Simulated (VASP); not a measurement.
# Co (P6_3/mmc) in VASP: single point with PBE

Aim: the single point of Co with PBE.

Program: VASP 6.6.1. These are calculated values, not measurements. Logs are shortened: lines on timing, memory, paths and dates and some standing lists are left out, and cuts for length are marked.

### Step 1. The cell of the first run

It takes space group P6_3/mmc (No. 194, hexagonal). Conventional cell: a = 2.444 Å, b = 2.444 Å, c = 3.949 Å, α = 90.00°, β = 90.00°, γ = 120.00°. Within 3.2 Å of Co (site symmetry -6m2) lie 12 Co at 2.43 to 2.44 Å.

### Step 2. Single point, PBE, collinear spin, ferromagnetic start (10.21 Å³/atom)

INCAR

```
SYSTEM = Co
PREC = Accurate ; ENCUT = 690
EDIFF = 1E-6 ; ISMEAR = 0
SIGMA = 0.1 ; LREAL = .FALSE.
LASPH = .TRUE. ; NELM = 200
ALGO = Normal ; ISIF = 2
LWAVE = .FALSE. ; LCHARG = .FALSE.
ISPIN = 2 ; MAGMOM = 1.86 1.86
LORBIT = 11 ; LMAXMIX = 4
GGA = PE ; NBANDS = 28
GGA_COMPAT = .FALSE.
```

KPOINTS

```
regular mesh
0
G
  21 21 10
  0 0 0
```

POSCAR

```
Co
1.0
    2.4435276225      0.0000000000      0.0000000000
   -1.2217638112      2.1161569959      0.0000000000
    0.0000000000      0.0000000000      3.9485822763
Co
2
Direct
    0.3333333333      0.6666666667      0.2500000000
    0.6666666667      0.3333333333      0.7500000000
```

Potentials or basis: VASP PAW PBE potentials, release 64 (Co_sv).

Command:

```bash
cat potpaw_PBE.64/Co_sv/POTCAR > POTCAR
mpirun -np 1 vasp_std > vasp.out
```

OUTCAR:

```text
SYSTEM = Co
   PREC = Accurate
   ENCUT = 690
   EDIFF = 1E-6
   ISMEAR = 0
   LREAL = .FALSE.
   LASPH = .TRUE.
   NELM = 200
   ISIF = 2
   ISPIN = 2
   LORBIT = 11
   GGA = PE

 ion  position               nearest neighbor table
   1  0.333  0.667  0.250-   2 2.43   2 2.43   2 2.43   2 2.43   2 2.43   2 2.43
   2  0.667  0.333  0.750-   1 2.43   1 2.43   1 2.43   1 2.43   1 2.43   1 2.43

  LATTYP: Found a hexagonal cell.
 ALAT       =     2.4435276225
 C/A-ratio  =     1.6159351914

  Lattice vectors:

 A1 = (   2.4435276225,   0.0000000000,   0.0000000000)
 A2 = (  -1.2217638112,   2.1161569959,   0.0000000000)
 A3 = (   0.0000000000,   0.0000000000,   3.9485822763)

Analysis of symmetry for initial positions (statically):
=====================================================================
 Subroutine PRICEL returns:
 Original cell was already a primitive cell.

 Routine SETGRP: Setting up the symmetry group for a
 hexagonal supercell.

 Subroutine GETGRP returns: Found 24 space group operations
 (whereof 12 operations were pure point group operations)
 out of a pool of 24 trial point group operations.

The static configuration has the point symmetry D_3d.
 The point group associated with its full space group is D_6h.

Analysis of symmetry for dynamics (positions and initial velocities):
=====================================================================
 Subroutine PRICEL returns:
 Original cell was already a primitive cell.

 Routine SETGRP: Setting up the symmetry group for a
 hexagonal supercell.

 Subroutine GETGRP returns: Found 24 space group operations
 (whereof 12 operations were pure point group operations)
 out of a pool of 24 trial point group operations.

The dynamic configuration has the point symmetry D_3d.
 The point group associated with its full space group is D_6h.

Analysis of structural, dynamic, and magnetic symmetry:
=====================================================================
 Subroutine PRICEL returns:
 Original cell was already a primitive cell.

 Routine SETGRP: Setting up the symmetry group for a
 hexagonal supercell.

 Subroutine GETGRP returns: Found 24 space group operations
 (whereof 12 operations were pure point group operations)
 out of a pool of 24 trial point group operations.

The overall configuration has the point symmetry D_3d.
 The point group associated with its full space group is D_6h.

 Subroutine INISYM returns: Found 24 space group operations
 (whereof 12 operations are pure point group operations),
 and found     1 'primitive' translations

----------------------------------------------------------------------------------------

                                     Primitive cell

  volume of cell :      20.4177

  direct lattice vectors                    reciprocal lattice vectors
     2.443527622  0.000000000  0.000000000     0.409244402  0.236277366  0.000000000
    -1.221763811  2.116156996  0.000000000     0.000000000  0.472554731  0.000000000
     0.000000000  0.000000000  3.948582276     0.000000000  0.000000000  0.253255455

  length of vectors
     2.443527622  2.443527622  3.948582276     0.472554731  0.472554731  0.253255455

  position of ions in fractional coordinates (direct lattice)
     0.333333333  0.666666667  0.250000000
     0.666666667  0.333333333  0.750000000

  ion indices of the primitive-cell ions
   primitive index   ion index
                 1           1
                 2           2

----------------------------------------------------------------------------------------

 KPOINTS: regular mesh

Automatic generation of k-mesh.
 Grid dimensions read from file:
 generate k-points for:   21   21   10

 Generating k-lattice:

  Cartesian coordinates                     Fractional coordinates (reciprocal lattice)
     0.019487829  0.011251303  0.000000000     0.047619048 -0.000000000  0.000000000
     0.000000000  0.022502606  0.000000000     0.000000000  0.047619048  0.000000000
     0.000000000  0.000000000  0.025325545     0.000000000  0.000000000  0.100000000

  Length of vectors
     0.022502606  0.022502606  0.025325545

  Shift w.r.t. Gamma in fractional coordinates (k-lattice)
     0.000000000  0.000000000  0.000000000

 Subroutine IBZKPT returns following result:
 ===========================================

 Found    288 irreducible k-points:

 Following reciprocal coordinates:
            Coordinates               Weight
  0.000000  0.000000  0.000000      1.000000
  0.047619 -0.000000  0.000000      6.000000
  0.095238 -0.000000  0.000000      6.000000
  0.142857 -0.000000  0.000000      6.000000
  0.190476 -0.000000  0.000000      6.000000
  0.238095 -0.000000  0.000000      6.000000
[... 16 lines left out ...]
  0.142857  0.095238  0.000000     12.000000
  0.190476  0.095238  0.000000     12.000000
 [... further k-points ...]
   k-points           NKPTS =    288   k-points in BZ     NKDIM =    288   number of bands    NBANDS=     28
   number of dos      NEDOS =    301   number of ions     NIONS =      2
   total plane-waves  NPLWV =  20736
   dimension x,y,z NGX =    24 NGY =   24 NGZ =   36
   dimension x,y,z NGXF=    48 NGYF=   48 NGZF=   72
   ions per type =               2
   NGX,Y,Z   is equivalent  to a cutoff of  16.33, 16.33, 15.16 a.u.
   NGXF,Y,Z  is equivalent  to a cutoff of  32.66, 32.66, 30.31 a.u.
 SYSTEM =  Co
   PREC   = accura    normal or accurate (medium, high low for compatibility)
   ISTART =      0    job   : 0-new  1-cont  2-samecut
   ICHARG =      2    charge: 1-file 2-atom 10-const
   ISPIN  =      2    spin polarized calculation?
   LNONCOLLINEAR =      F non collinear calculations
   LSORBIT =      F    spin-orbit coupling
   LASPH  =      T    aspherical Exc in radial PAW
   ENCUT  =  690.0 eV  50.71 Ry    7.12 a.u.   5.23  5.23  8.46*2*pi/ulx,y,z
   NELM   =    200;   NELMIN=  2; NELMDL= -5     # of ELM steps
   EDIFF  = 0.1E-05   stopping-criterion for ELM
   LREAL  =      F    real-space projection
   EDIFFG = 0.1E-04   stopping-criterion for IOM
   NSW    =      0    number of steps for IOM
   IBRION =     -1    ionic relax: 0-MD 1-quasi-New 2-CG
   NFREE  =      0    steps in history (QN), initial steepest desc. (CG)
   ISIF   =      2    stress and relaxation
   ISYM   =      2    0-nonsym 1-usesym 2-fastsym
   POTIM  = 0.5000    time-step for ionic-motion
   TEBEG  =    0.0;   TEEND  =   0.0 temperature during run
   PSTRESS=    0.0 pullay stress
   NELECT =      34.0000    total number of electrons
   NUPDOWN=      -1.0000    fix difference up-down
   EMIN   =  10.00;   EMAX   =-10.00  energy-range for DOS
   EFERMI =   0.00;   METHOD = LEGACY
   ISMEAR =     0;   SIGMA  =   0.10  broadening in eV -4-tet -1-fermi 0-gaus
   EFERMI_NEDOS =   21; number of points for ismear=-14 and -15
   IALGO  =     38    algorithm
   IMIX   =      4    mixing-type and parameters
     AMIX     =   0.40;   BMIX     =  1.00
     AMIX_MAG =   1.60;   BMIX_MAG =  1.00
  volume/ion in A,a.u.               =      10.21        68.89
  Fermi-wavevector in a.u.,A,eV,Ry     =   1.940435  3.666890 51.229836  3.765287
  Thomas-Fermi vector in A             =   2.970321
   LORBIT       =     11    0 simple, 1 ext, 2 COOP (PROOUT), +10 PAW based schemes
   GGA     = PE    functional components
   LHFCALC =     F    Hartree Fock is set to
   AEXX    =    0.0000 exact exchange contribution
   IVDW    =     0    specifies the selected vdW correction
   LEPSILON=     F    determine dielectric tensor
   LRPA    =     F    only Hartree local field effects (RPA)
 spin polarized calculation
 Gauss-broadening in eV      SIGMA  =   0.10
  energy-cutoff  :      690.00
  volume of cell :       20.42
 maximum number of plane-waves:       853
 NGX is ok and might be reduce to    24

 number of electron      33.9999990 magnetization       3.1077212

 Free energy of the ion-electron system (eV)
  ---------------------------------------------------
  ext. energy  EPLUGINS =         0.00000000
  ---------------------------------------------------
  free energy    TOTEN  =       -14.19411538 eV

  energy without entropy =      -14.18612584  energy(sigma->0) =      -14.19012061

 E-fermi :  13.0039     XC(G=0): -14.2923

 val. band max:       13.0038594191   @ k =   0.2381   0.1905   0.4000
 cond. band min:      13.0060012669   @ k =   0.2381   0.1429   0.4000
 fundamental gap:      0.0021418479
 Fermi energy:        13.0039421086

 spin component 1

 k-point     1 :       0.0000    0.0000    0.0000
  band No.  band energies     occupation
      1     -83.0966      1.00000
      2     -83.0224      1.00000
      3     -46.5236      1.00000
      4     -46.1761      1.00000
      5     -46.1761      1.00000
      6     -46.1174      1.00000
[... 20 lines left out ...]
     27      39.6949      0.00000
     28      39.6949      0.00000
[... 683 lines left out ...]
 k-point    24 :       0.1905    0.0952    0.0000
  band No.  band energies     occupation
      1     -83.0641      1.00000
      2     -83.0093      1.00000
      3     -46.4504      1.00000
      4     -46.3122      1.00000
      5     -46.2776      1.00000
      6     -46.2142      1.00000
[... 20 lines left out ...]
     27      38.8675      0.00000
     28      40.1820      0.00000

 [... further k-points ...]

 spin component 2

 k-point     1 :       0.0000    0.0000    0.0000
  band No.  band energies     occupation
      1     -81.1017      1.00000
      2     -81.0223      1.00000
      3     -44.5957      1.00000
      4     -44.2274      1.00000
      5     -44.2274      1.00000
      6     -44.1646      1.00000
[... 20 lines left out ...]
     27      40.0284      0.00000
     28      40.0284      0.00000
[... 683 lines left out ...]
 k-point    24 :       0.1905    0.0952    0.0000
  band No.  band energies     occupation
      1     -81.0669      1.00000
      2     -81.0083      1.00000
      3     -44.5158      1.00000
      4     -44.3753      1.00000
      5     -44.3382      1.00000
      6     -44.2688      1.00000
[... 20 lines left out ...]
     27      39.0791      0.00000
     28      40.6093      0.00000

 [... further k-points ...]

------------------------ aborting loop because EDIFF is reached ----------------------------------------

  FORCE on cell =-STRESS in cart. coord.  units (eV):
  Direction    XX          YY          ZZ          XY          YZ          ZX
  --------------------------------------------------------------------------------------
  -------------------------------------------------------------------------------------
  Total        1.7122525      1.7122525      1.7119957      0.0000000      0.0000000      0.0000000
  in kB      134.3606384    134.3606384    134.3404916      0.0000000      0.0000000      0.0000000
  external PRESSURE =     134.3539228 kB  Pullay stress =       0.0000000 kB

 VOLUME and BASIS-vectors are now :
 -----------------------------------------------------------------------------
  energy-cutoff  :      690.00
  volume of cell :       20.42
      direct lattice vectors                 reciprocal lattice vectors
     2.443527622  0.000000000  0.000000000     0.409244402  0.236277366  0.000000000
    -1.221763811  2.116156996  0.000000000     0.000000000  0.472554731  0.000000000
     0.000000000  0.000000000  3.948582276     0.000000000  0.000000000  0.253255455

 POSITION                                       TOTAL-FORCE (eV/Angst)
 -----------------------------------------------------------------------------------
     -0.00000      1.41077      0.98715         0.000000      0.000000      0.000000
      1.22176      0.70539      2.96144        -0.000000     -0.000000      0.000000
 -----------------------------------------------------------------------------------
    total drift:                               -0.000000      0.000000     -0.000000

  FREE ENERGIE OF THE ION-ELECTRON SYSTEM (eV)
  ---------------------------------------------------
  free  energy   TOTEN  =       -14.1941153779 eV

  energy  without entropy=      -14.1861258411  energy(sigma->0) =      -14.19012061

 total charge

# of ion       s       p       d       tot
------------------------------------------
    1        2.258   6.136   6.712  15.107
    2        2.258   6.136   6.712  15.107
--------------------------------------------------
tot          4.517  12.273  13.424  30.214

 magnetization (x)

# of ion       s       p       d       tot
------------------------------------------
    1       -0.005  -0.015   1.640   1.620
    2       -0.005  -0.015   1.640   1.620
--------------------------------------------------
tot         -0.010  -0.030   3.281   3.240
```

Wall time 3.7 min (1 thread of Intel Xeon Platinum 8559C (Emerald Rapids), shared host); peak memory 0.41 GiB.

What came out:

| Quantity | Value |
| --- | --- |
| Free energy | -14.1941 eV |
| Pressure | 13.4 GPa |
| Net moment | 3.11 μB per cell |
| Site moments | Co +1.62 μB |
| Valence electrons inside the program's atomic spheres | Co 15.11 |

Levels at points of the mesh, in eV from the Fermi level:
Spin up:
```
           k point  band 14  band 15  band 16  band 17  band 18  band 19  band 20  band 21  band 22  band 23
(0.00, 0.00, 0.00)    -2.32    -2.32    -1.94    -1.94    -0.72    -0.72    -0.18     6.90    22.33    25.45
(0.00, 0.00, 0.50)    -2.75    -2.75    -2.75    -1.06    -1.06    -1.06    -1.06    15.67    15.67    23.10
```
Spin down:
```tsv
k point	band 11	band 12	band 13	band 14	band 15	band 16	band 17	band 18	band 19	band 20
(0.00, 0.00, 0.00)	-1.10	-1.08	-1.08	-0.68	-0.68	-0.24	-0.22	-0.22	1.13	1.13
(0.00, 0.00, 0.50)	-1.71	-1.71	-1.16	-1.16	-1.16	-1.16	0.76	0.76	0.76	0.76
```

Caveat: the cell stands under pressure.
